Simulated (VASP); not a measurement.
# Si30P (a cell with a defect) in VASP: further runs

Runs on Si30P (a cell with a defect). Level: PBE. Tasks: single point.

All numbers are computed with VASP 6.6.1; they aren't measurements. Logs are shortened: lines on timing, memory, paths and dates and some standing lists are left out, and cuts for length are marked.

## (1) The cell of the first run

The cell holds a defect, 31 atoms: a = 9.474 Å, b = 9.474 Å, c = 9.474 Å, α = 109.47°, β = 109.47°, γ = 109.47°.

## (2) Single point, PBE

Contents of INCAR:

```
  ALGO = Normal
  EDIFF = 1E-6
  ENCUT = 400
  GGA = PE
  GGA_COMPAT = False
  ISIF = 2
  ISMEAR = -1
  LASPH = True
  LCHARG = False
  LREAL = Auto
  LWAVE = False
  NBANDS = 84
  NELECT = 126.0
  NELM = 120
  PREC = Accurate
  SIGMA = 0.01
```

Contents of KPOINTS:

```
Automatic mesh
0
Gamma
  1 1 1
  0.25 0.25 0.25
```

Contents of POSCAR:

```
Si30P
1.0
   -5.4697269700      5.4697269700      5.4697269700
    5.4697269700     -5.4697269700      5.4697269700
    5.4697269700      5.4697269700     -5.4697269700
Si P
30 1
Direct
   -0.0005248891      0.0070631496      0.2512608961
   -0.0004106238      0.2510699359      0.0075378534
    0.0029754684      0.5010891796      0.7520289445
    0.0030577395      0.7517476690      0.5013814245
    0.2493670173      0.0009172304      0.0011762013
    0.2497405277      0.2571834038      0.7519751027
    0.2497701453      0.7517679626      0.2575379005
    0.4933625599     -0.0049479618      0.7449999831
    0.5046754646      0.2594140453      0.5014835320
    0.5047153204      0.5012241955      0.2597165284
    0.4933272748      0.7446997853     -0.0047159575
    0.7495793707      0.0014097596      0.5014688146
    0.7521674341      0.2505624152      0.2508630700
    0.7495559692      0.5011476834      0.0016756778
    0.7467371813      0.7430619521      0.7433298814
    0.0004622717      0.0021706751      0.5015541937
    0.0116451882      0.2677898747      0.2682202435
    0.0004949973      0.5012972339      0.0025386093
    0.0001908688      0.7501192514      0.7503854438
    0.2505161606      0.0048571894      0.2534836762
    0.2505370026      0.2532396055      0.0051367281
    0.2448879089      0.5005199556      0.7344287059
    0.2450130523      0.7341811615      0.5009041612
    0.4992964941     -0.0000683764      0.0001964449
    0.4983320950      0.2525094045      0.7493529426
    0.4983320950      0.7490821795      0.2528110649
    0.7469687285     -0.0023136438      0.7501036199
    0.7509908671      0.2521731903      0.5015002604
    0.7510451660      0.5012380901      0.2524856373
    0.7468984325      0.7497133810     -0.0021183873
    0.4969511303      0.5013157905      0.5015839941
```

Potentials or basis: VASP PAW PBE potentials, release 64 (Si, P).

Command:

```bash
cat potpaw_PBE.64/Si/POTCAR potpaw_PBE.64/P/POTCAR > POTCAR
mpirun -np 1 vasp_std > vasp.out
```

OUTCAR:

```text
EDIFF = 1E-6
   ENCUT = 400
   GGA = PE
   ISIF = 2
   ISMEAR = -1
   LASPH = True
   LREAL = Auto
   NELECT = 126.0
   NELM = 120
   PREC = Accurate

 ion  position               nearest neighbor table
   1  0.999  0.007  0.251-  20 2.38  17 2.38  16 2.38  30 2.41
   2  1.000  0.251  0.008-  21 2.38  17 2.38  18 2.38  27 2.41
   3  0.003  0.501  0.752-  22 2.35  28 2.37  19 2.37  18 2.38
   4  0.003  0.752  0.501-  23 2.35  29 2.37  19 2.37  16 2.38
   5  0.249  0.001  0.001-  19 2.37  24 2.37  20 2.37  21 2.37
   6  0.250  0.257  0.752-  25 2.38  22 2.38  16 2.38  21 2.41
[... 8 lines left out ...]
  15  0.747  0.743  0.743-  31 2.32  19 2.36  30 2.39  27 2.39
  16  0.000  0.002  0.502-  12 2.37   4 2.38   6 2.38   1 2.38
  17  0.012  0.268  0.268-  13 2.35   1 2.38   2 2.38
  18  0.000  0.501  0.003-  14 2.37   3 2.38   7 2.38   2 2.38
  19  0.000  0.750  0.750-  15 2.36   5 2.37   4 2.37   3 2.37
  20  0.251  0.005  0.253-   5 2.37   1 2.38   9 2.39   7 2.41
  21  0.251  0.253  0.005-   5 2.37   2 2.38  10 2.39   6 2.41
  22  0.245  0.501  0.734-   3 2.35   6 2.38  11 2.38
  23  0.245  0.734  0.501-   4 2.35   7 2.38   8 2.38
  24  0.499  1.000  0.000-   5 2.37  13 2.38   8 2.38  11 2.38
  25  0.498  0.253  0.749-  14 2.38   6 2.38   9 2.39   8 2.41
  26  0.498  0.749  0.253-  12 2.38   7 2.38  10 2.39  11 2.41
  27  0.747  0.998  0.750-  12 2.38   8 2.38  15 2.39   2 2.41
  28  0.751  0.252  0.502-   9 2.36  12 2.37   3 2.37  13 2.37
  29  0.751  0.501  0.252-  10 2.36  14 2.37   4 2.37  13 2.37
  30  0.747  0.750  0.998-  14 2.38  11 2.38  15 2.39   1 2.41
  31  0.497  0.501  0.502-  10 2.32  15 2.32   9 2.32

  LATTYP: Found a body centered cubic cell.
 ALAT       =    10.9394539400

  Lattice vectors:

 A1 = (  -5.4697269700,   5.4697269700,   5.4697269700)
 A2 = (   5.4697269700,  -5.4697269700,   5.4697269700)
 A3 = (   5.4697269700,   5.4697269700,  -5.4697269700)

Analysis of symmetry for initial positions (statically):
=====================================================================
 Subroutine PRICEL returns:
 Original cell was already a primitive cell.

 Routine SETGRP: Setting up the symmetry group for a
 body centered cubic supercell.

 Subroutine GETGRP returns: Found  1 space group operations
 (whereof  1 operations were pure point group operations)
 out of a pool of 48 trial point group operations.

The static configuration has the point symmetry C_1 .

Analysis of symmetry for dynamics (positions and initial velocities):
=====================================================================
 Subroutine PRICEL returns:
 Original cell was already a primitive cell.

 Routine SETGRP: Setting up the symmetry group for a
 body centered cubic supercell.

 Subroutine GETGRP returns: Found  1 space group operations
 (whereof  1 operations were pure point group operations)
 out of a pool of 48 trial point group operations.

The dynamic configuration has the point symmetry C_1 .

 Subroutine INISYM returns: Found  1 space group operations
 (whereof  1 operations are pure point group operations),
 and found     1 'primitive' translations

----------------------------------------------------------------------------------------

                                     Primitive cell

  volume of cell :     654.5713

  direct lattice vectors                    reciprocal lattice vectors
    -5.469726970  5.469726970  5.469726970     0.000000000  0.091412241  0.091412241
     5.469726970 -5.469726970  5.469726970     0.091412241  0.000000000  0.091412241
     5.469726970  5.469726970 -5.469726970     0.091412241  0.091412241  0.000000000

  length of vectors
     9.473845016  9.473845016  9.473845016     0.129276431  0.129276431  0.129276431

  position of ions in fractional coordinates (direct lattice)
     0.999475111  0.007063150  0.251260896
     0.999589376  0.251069936  0.007537853
     0.002975468  0.501089180  0.752028944
     0.003057740  0.751747669  0.501381425
     0.249367017  0.000917230  0.001176201
     0.249740528  0.257183404  0.751975103
[... 23 lines left out ...]
     0.746898432  0.749713381  0.997881613
     0.496951130  0.501315791  0.501583994

  ion indices of the primitive-cell ions
   primitive index   ion index
                 1           1
                 2           2
                 3           3
                 4           4
                 5           5
                 6           6
[... 23 lines left out ...]
                30          30
                31          31

----------------------------------------------------------------------------------------

 KPOINTS: Automatic mesh

Automatic generation of k-mesh.
 Grid dimensions read from file:
 generate k-points for:    1    1    1

 Generating k-lattice:

  Cartesian coordinates                     Fractional coordinates (reciprocal lattice)
     0.000000000  0.091412241  0.091412241     1.000000000  0.000000000  0.000000000
     0.091412241  0.000000000  0.091412241     0.000000000  1.000000000  0.000000000
     0.091412241  0.091412241  0.000000000     0.000000000  0.000000000  1.000000000

  Length of vectors
     0.129276431  0.129276431  0.129276431

  Shift w.r.t. Gamma in fractional coordinates (k-lattice)
     0.250000000  0.250000000  0.250000000

 Subroutine IBZKPT returns following result:
 ===========================================

 Found      1 irreducible k-points:

 Following reciprocal coordinates:
            Coordinates               Weight
  0.250000  0.250000  0.250000      2.000000
   k-points           NKPTS =      1   k-points in BZ     NKDIM =      1   number of bands    NBANDS=     84
   number of dos      NEDOS =    301   number of ions     NIONS =     31
   total plane-waves  NPLWV = 262144
   dimension x,y,z NGX =    64 NGY =   64 NGZ =   64
   dimension x,y,z NGXF=   128 NGYF=  128 NGZF=  128
   ions per type =              30   1
   NGX,Y,Z   is equivalent  to a cutoff of  11.23, 11.23, 11.23 a.u.
   NGXF,Y,Z  is equivalent  to a cutoff of  22.46, 22.46, 22.46 a.u.
 SYSTEM =  unknown system
   PREC   = accura    normal or accurate (medium, high low for compatibility)
   ISTART =      0    job   : 0-new  1-cont  2-samecut
   ICHARG =      2    charge: 1-file 2-atom 10-const
   ISPIN  =      1    spin polarized calculation?
   LNONCOLLINEAR =      F non collinear calculations
   LSORBIT =      F    spin-orbit coupling
   LASPH  =      T    aspherical Exc in radial PAW
   ENCUT  =  400.0 eV  29.40 Ry    5.42 a.u.  15.45 15.45 15.45*2*pi/ulx,y,z
   NELM   =    120;   NELMIN=  2; NELMDL= -5     # of ELM steps
   EDIFF  = 0.1E-05   stopping-criterion for ELM
   LREAL  =      T    real-space projection
   EDIFFG = 0.1E-04   stopping-criterion for IOM
   NSW    =      0    number of steps for IOM
   IBRION =     -1    ionic relax: 0-MD 1-quasi-New 2-CG
   NFREE  =      0    steps in history (QN), initial steepest desc. (CG)
   ISIF   =      2    stress and relaxation
   ISYM   =      2    0-nonsym 1-usesym 2-fastsym
   POTIM  = 0.5000    time-step for ionic-motion
   TEBEG  =    0.0;   TEEND  =   0.0 temperature during run
   PSTRESS=    0.0 pullay stress
   NELECT =     126.0000    total number of electrons
   NUPDOWN=      -1.0000    fix difference up-down
   EMIN   =  10.00;   EMAX   =-10.00  energy-range for DOS
   EFERMI =   0.00;   METHOD = LEGACY
   ISMEAR =    -1;   SIGMA  =   0.01  broadening in eV -4-tet -1-fermi 0-gaus
   EFERMI_NEDOS =   21; number of points for ismear=-14 and -15
   IALGO  =     38    algorithm
   IMIX   =      4    mixing-type and parameters
     AMIX     =   0.40;   BMIX     =  1.00
     AMIX_MAG =   1.60;   BMIX_MAG =  1.00
  volume/ion in A,a.u.               =      21.12       142.49
  Fermi-wavevector in a.u.,A,eV,Ry     =   0.945249  1.786261 12.156736  0.893495
  Thomas-Fermi vector in A             =   2.073132
   LORBIT       =      0    0 simple, 1 ext, 2 COOP (PROOUT), +10 PAW based schemes
   GGA     = PE    functional components
   LHFCALC =     F    Hartree Fock is set to
   AEXX    =    0.0000 exact exchange contribution
   IVDW    =     0    specifies the selected vdW correction
   LEPSILON=     F    determine dielectric tensor
   LRPA    =     F    only Hartree local field effects (RPA)
 non-spin polarized calculation
  energy-cutoff  :      400.00
  volume of cell :      654.57
 maximum number of plane-waves:     11872
 NGX is ok and might be reduce to    64
   NGX = 31   NGY = 31   NGZ = 31

 number of electron     125.9999994 magnetization

 Free energy of the ion-electron system (eV)
  ---------------------------------------------------
  ext. energy  EPLUGINS =         0.00000000
  ---------------------------------------------------
  free energy    TOTEN  =      -157.20514830 eV

  energy without entropy =     -157.17744635  energy(sigma->0) =     -157.19129733

 E-fermi :   5.8689     XC(G=0):  -9.2296

 val. band max:        5.8682134397   @ k =   0.2500   0.2500   0.2500
 cond. band min:       5.8695974549   @ k =   0.2500   0.2500   0.2500
 fundamental gap:      0.0013840151
 Fermi energy:         5.8689054473

 k-point     1 :       0.2500    0.2500    0.2500
  band No.  band energies     occupation
      1      -6.3599      2.00000
      2      -5.6669      2.00000
      3      -5.6660      2.00000
      4      -5.5111      2.00000
      5      -4.6994      2.00000
      6      -3.9197      2.00000
[... 67 lines left out ...]
     74       7.0647      0.00000
     75       7.0773      0.00000
 [bands above 75 left out]

------------------------ aborting loop because EDIFF is reached ----------------------------------------

  FORCE on cell =-STRESS in cart. coord.  units (eV):
  Direction    XX          YY          ZZ          XY          YZ          ZX
  --------------------------------------------------------------------------------------
  -------------------------------------------------------------------------------------
  Total        4.3594067      4.5816444      4.6392814     -3.1738055      2.8889971     -3.1117195
  in kB       10.6704082     11.2143737     11.3554503     -7.7684425      7.0713243     -7.6164762
  external PRESSURE =      11.0800774 kB  Pullay stress =       0.0000000 kB

 VOLUME and BASIS-vectors are now :
 -----------------------------------------------------------------------------
  energy-cutoff  :      400.00
  volume of cell :      654.57
      direct lattice vectors                 reciprocal lattice vectors
    -5.469726970  5.469726970  5.469726970     0.000000000  0.091412241  0.091412241
     5.469726970 -5.469726970  5.469726970     0.091412241  0.000000000  0.091412241
     5.469726970  5.469726970 -5.469726970     0.091412241  0.091412241  0.000000000

 POSITION                                       TOTAL-FORCE (eV/Angst)
 -----------------------------------------------------------------------------------
     -4.05389      6.80255      4.13116        -0.000690      0.002443      0.000064
     -4.05297      4.13543      6.79953        -0.000952     -0.000647      0.002361
      6.83794      1.38885     -1.35630         0.000173     -0.001678     -0.000736
      6.83755     -1.35271      1.38616         0.000625     -0.001239     -0.000996
     -1.35252      1.36539      1.36255         0.001612     -0.000418     -0.001051
      4.15381      4.07239     -1.34036        -0.000846      0.001304     -0.002001
[... 23 lines left out ...]
      5.47354      5.44274      2.72792         0.000102      0.000873     -0.000342
      2.76740      2.71965      2.71672        -0.003450      0.003278      0.002777
 -----------------------------------------------------------------------------------
    total drift:                               -0.003353      0.001676      0.002678

  FREE ENERGIE OF THE ION-ELECTRON SYSTEM (eV)
  ---------------------------------------------------
  free  energy   TOTEN  =      -157.2051483049 eV

  energy  without entropy=     -157.1774463471  energy(sigma->0) =     -157.19129733
```

Run time: 2.2 min. Hardware: 1 thread of Intel Xeon (Emerald Rapids), shared host; peak memory 0.52 GiB.

What came out:

```yaml
Free_energy: -157.2051 eV
Largest_force: 0.007 eV/Å
```

Forces in eV/Å, atoms in the order of the input:
```
Si  -0.001  0.002  0.000
Si  -0.001 -0.001  0.002
Si   0.000 -0.002 -0.001
Si   0.001 -0.001 -0.001
Si   0.002  0.000 -0.001
Si  -0.001  0.001 -0.002
Si   0.000 -0.002  0.001
Si   0.002  0.000  0.001
Si   0.003 -0.002  0.005
Si   0.002  0.005 -0.001
Si   0.000  0.000  0.001
Si   0.002 -0.001  0.000
Si   0.003 -0.001  0.000
Si   0.002  0.000 -0.001
Si  -0.006 -0.003 -0.003
Si   0.000  0.001  0.000
Si  -0.005 -0.002 -0.003
Si   0.000  0.001  0.001
Si   0.000  0.000 -0.001
Si  -0.002  0.000 -0.002
Si  -0.001 -0.001  0.000
Si   0.002  0.006 -0.004
Si   0.002 -0.003  0.006
Si   0.000 -0.001 -0.002
Si   0.000  0.001 -0.001
Si   0.000 -0.002  0.000
Si   0.000 -0.001  0.000
Si   0.002 -0.001  0.001
Si   0.001  0.001 -0.001
Si   0.000  0.001  0.000
P   -0.003  0.003  0.003
```

Caveat: the k points lie up to 0.81 Å⁻¹ apart, too coarse for converged energies, forces and pressures; the cell carries a net charge on a neutralising background, which shifts energy and pressure; the cell is charged against a uniform background, so pressure and absolute levels hang on convention.

## (3) Single point, PBE

Contents of INCAR:

```
ALGO = Normal
EDIFF = 1E-6
ENCUT = 400
GGA = PE
GGA_COMPAT = False
ISIF = 2
ISMEAR = -1
LASPH = True
LCHARG = True
LELF = True
LREAL = Auto
LVHAR = True
LWAVE = False
NBANDS = 84
NELECT = 126.0
NELM = 120
PREC = Accurate
SIGMA = 0.01
```

KPOINTS is that of step 2.

Contents of POSCAR:

```
Si30P
1.0
   -5.4697269700      5.4697269700      5.4697269700
    5.4697269700     -5.4697269700      5.4697269700
    5.4697269700      5.4697269700     -5.4697269700
Si P
30 1
Direct
    0.0032022798      0.0043026247      0.2522781862
    0.0033011066      0.2524647825      0.0044830871
   -0.0010385087      0.5008500087      0.7498151141
   -0.0008756052      0.7498676871      0.5009202620
    0.2506707122      0.0017315799      0.0018136187
    0.2517455392      0.2529086428      0.7493027838
    0.2517005924      0.7492516447      0.2529173637
    0.4997479496     -0.0025932567      0.7487833431
    0.5047260197      0.2672809693      0.5002389222
    0.5050039394      0.5004546666      0.2672960949
    0.4997290602      0.7487167068     -0.0025907936
    0.7497192247     -0.0002014345      0.5009573326
    0.7502016590      0.2517877848      0.2518443929
    0.7496204365      0.5008786429     -0.0003464472
    0.7382580910      0.7343958856      0.7341181430
    0.0005220998      0.0005636962      0.5008291566
    0.0037079853      0.2590117156      0.2590592787
    0.0005125883      0.5008662435      0.0005907145
   -0.0023057612      0.7514592416      0.7514403123
    0.2564566217      0.0064035372      0.2568748510
    0.2565028527      0.2568630223      0.0065761674
    0.2453362478      0.5008673549      0.7427369088
    0.2454372674      0.7426906081      0.5009111375
    0.5008206239      0.0010808732      0.0011222278
    0.5003643091      0.2505749293      0.7443711963
    0.5004187045      0.7445328124      0.2507271911
    0.7509680170     -0.0047312253      0.7514574215
    0.7471742853      0.2501792062      0.5007708088
    0.7473757093      0.5007866322      0.2502351462
    0.7507741804      0.7512739857     -0.0050819456
    0.2533460225      0.5008858307      0.5009676326
```

Potentials or basis: VASP PAW PBE potentials, release 64 (Si, P).

Command:

```bash
cat potpaw_PBE.64/Si/POTCAR potpaw_PBE.64/P/POTCAR > POTCAR
mpirun -np 1 vasp_std > vasp.out
```

It took 3.4 min on 1 thread of Intel Xeon 8481C, shared host; peak memory 0.52 GiB.

It converged, with:

```
Free energy   : -157.2052 eV
Largest force : 0.010 eV/Å
```

Forces on the atoms (eV/Å):
```
Si   0.000  0.000  0.001
Si  -0.002  0.000 -0.001
Si   0.001 -0.002  0.000
Si   0.000  0.000 -0.003
Si   0.002  0.000  0.001
Si   0.000  0.000  0.000
Si   0.000  0.000 -0.001
Si  -0.001  0.000  0.000
Si  -0.003  0.002 -0.006
Si   0.000 -0.005  0.001
Si   0.000 -0.001  0.000
Si   0.002  0.001 -0.004
Si   0.002  0.000  0.000
Si   0.001 -0.003  0.001
Si   0.005  0.000  0.002
Si   0.001  0.002  0.002
Si   0.006  0.006  0.006
Si   0.001  0.002  0.002
Si  -0.001  0.001  0.000
Si  -0.002 -0.002  0.000
Si  -0.002  0.001 -0.003
Si  -0.006 -0.004  0.005
Si  -0.006  0.005 -0.004
Si   0.000  0.002  0.002
Si   0.001  0.002  0.000
Si   0.001  0.000  0.002
Si   0.000 -0.002  0.001
Si  -0.001  0.000  0.001
Si  -0.001  0.001  0.001
Si   0.000  0.002 -0.003
P    0.004 -0.005 -0.004
```

Levels at points of the mesh, in eV from the Fermi level:
```tsv
k point	band 61	band 62	band 63	band 64	band 65	band 66
(0.25, 0.25, 0.25)	-1.24	-0.72	0.00	0.00	0.75	0.94
```

Caveat: the k points lie up to 0.81 Å⁻¹ apart, too coarse for converged energies, forces and pressures; the cell carries a net charge on a neutralising background, which shifts energy and pressure; the cell is charged against a uniform background, so pressure and absolute levels hang on convention.
